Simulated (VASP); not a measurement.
Runs of VASP 6.6.1 on Hf2N. The typed cell holds 6 atoms: a = 5.370 Å, b = 5.341 Å, c = 3.280 Å, α = 90.47°, β = 90.22°, γ = 88.55°. 

```csv
k mesh,gap on the mesh (eV),pressure (GPa),largest force (eV/Å)
1 × 1 × 2,none,-4.5,1.87
2 × 2 × 4,none,(b),1.41
1 × 1 × 1,0.05,3.1,(a)
4 × 4 × 6,none,-7.2,1.41
```

Alike in all rows: task single point; level PBEsol; potentials or basis VASP PAW PBE potentials, release 64 (Hf_pv, N); no spin polarisation; cell as given; cutoff (eV) 520; smearing gaussian 0.1 eV.

Problem. Estimate the missing entries.

Solution. (a) 2.74; (b) -7.4.

Caveats: some runs use coarse meshes; the PAW data sets were made with another functional, which shifts forces and pressure a little; spin-orbit coupling is left out, which moves the levels of the heavy elements.

A k mesh can miss the band edges, and the runs leave out spin-orbit coupling on Hf.

A gap of «none» marks levels without a gap at the run's occupations.

Cost: 4 timed runs behind this (PBEsol single point; inputs of 6 atoms) needed 16 s to 2.6 min of wall time each, on one MPI rank of AMD EPYC 7R43 (Zen 3). Launch command of the longest: `mpirun -np 1 vasp_std > vasp.out`. The hosts were shared, so the times are rough.
